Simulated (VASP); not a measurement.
Set up this calculation in VASP 6.6.1, as the native input.

| Quantity | Value |
| --- | --- |
| Task | relaxation of cell and atoms |
| Functional | PBE |
| Potentials or basis | VASP PAW PBE potentials, release 64 (Mo_sv, P) |
| Cutoff | 600 eV |
| k mesh | 4 × 4 × 4 |
| Occupations | gaussian, width 0.1 eV |
| Spin | no spin polarisation |
| Dipole correction | no |
| Further INCAR settings | ALGO = Normal; EDIFF = 1e-07; IBRION = 2; EDIFFG = -0.04; NSW = 90; ISIF = 3 |

The structure of Mo3P2 lies in POSCAR:

```
Mo3P2
1.0
    0.0000000000      4.0662861382      6.1700757095
    3.8001491655      0.0000000000      6.1700757095
    3.8001491655      4.0662861382      0.0000000000
Mo P
6 4
Direct
    0.7197000000      0.1333000000      0.2803000000
    0.8667000000      0.2803000000      0.1333000000
    0.2803000000      0.8667000000      0.7197000000
    0.1333000000      0.7197000000      0.8667000000
    0.8519000000      0.8519000000      0.1481000000
    0.1481000000      0.1481000000      0.8519000000
    0.7180000000      0.2820000000      0.7180000000
    0.2820000000      0.7180000000      0.2820000000
    0.2500000000      0.2500000000      0.2500000000
    0.7500000000      0.7500000000      0.7500000000
```

One way to write it, as run:

INCAR

```
  PREC = Accurate
  ENCUT = 600
  EDIFF = 1E-7
  ISMEAR = 0
  SIGMA = 0.1
  LREAL = False
  LASPH = True
  NELM = 100
  ALGO = Normal
  ISIF = 3
  LWAVE = False
  LCHARG = False
  GGA = PE
  IBRION = 2
  NSW = 90
  EDIFFG = -0.04
```

KPOINTS

```
regular mesh
0
Gamma
  4 4 4
```

Potentials or basis: VASP PAW PBE potentials, release 64 (Mo_sv, P).

Run with:

```sh
$ cat potpaw_PBE.64/Mo_sv/POTCAR potpaw_PBE.64/P/POTCAR > POTCAR
$ mpirun -np 1 vasp_std > vasp.out
```

It gave:

| Quantity | Value |
| --- | --- |
| Relaxed volume | 14.57 Å³/atom |
| Relaxed cell | a = 7.287 Å, b = 8.041 Å, c = 4.924 Å, α = 63.12°, β = 79.82°, γ = 37.06° |
| Space group after relaxing (to 0.1 Å) | Fmmm (No. 69) |
| Pressure after relaxing | 0.0 GPa |
| Largest force after relaxing | 0.033 eV/Å |
| Band gap on the k mesh | zero (bands 52 and 53 overlap by 0.66 eV) |

Caveat: the volume moved by over 15 % at a fixed basis, so the end points are rough.

Wall time 2.3 h on 1 thread of Intel(R) Xeon(R) 6975P-C (Granite Rapids), on a shared host, peak memory 0.61 GiB.
